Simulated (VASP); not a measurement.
Here is a VASP 6.6.1 calculation.

File INCAR:

```
ALGO = Fast
EDIFF = 1E-6
ENCUT = 520
GGA = PS
ISIF = 2
ISMEAR = 0
LASPH = T
LCHARG = T
LELF = T
LREAL = F
LVHAR = T
LWAVE = F
NBANDS = 36
NELM = 100
PREC = Accurate
SIGMA = 0.15
```

File KPOINTS:

```
k-points
0
Gamma
  10 10 6
```

The input POSCAR:

```
Ti3Al5
1.0
    3.8832951200      0.0000000000      0.0000000000
    0.0000000000      3.8832951200      0.0000000000
    0.0000000000      0.0000000000      8.7117292022
Ti Al
3 5
Direct
    0.0000000000      0.0000000000      0.5000000000
    0.5000000000      0.5000000000      0.0000000000
    0.5000000000      0.5000000000      0.5000000000
    0.0000000000      0.5000000000      0.2523516174
    0.0000000000      0.5000000000      0.7476483826
    0.5000000000      0.0000000000      0.2523516174
    0.5000000000      0.0000000000      0.7476483826
    0.0000000000      0.0000000000      0.0000000000
```

Potentials or basis: VASP PAW PBE potentials, release 64 (Ti_sv, Al).

Launch:

```console
$ cat potpaw_PBE.64/Ti_sv/POTCAR potpaw_PBE.64/Al/POTCAR > POTCAR
$ mpirun -np 1 vasp_std > vasp.out
```

Estimate the band gap on the k mesh.

zero (an odd number of electrons rules out a gap without spin polarisation).

Predict the largest force.

0.046 eV/Å.

What does it give for the pressure?

-4.9 GPa.

Stress tensor (GPa, compression positive):
```
-2.59  0.00  0.00
 0.00 -2.59  0.00
 0.00  0.00 -9.52
```

Caveat: the cell differs from its parent crystal (strain +0.000 along x and y, +0.050 along z); the stress differs along the axes, from -10 to -3 GPa; the PAW data sets were made with another functional, which shifts forces and pressure a little.

Run time: the PBEsol single point behind this (8 atoms in its input) needed 8.5 min of wall time on one MPI rank of AMD EPYC 9R45 (Zen 5). The host was shared with other jobs, which can slow a run.
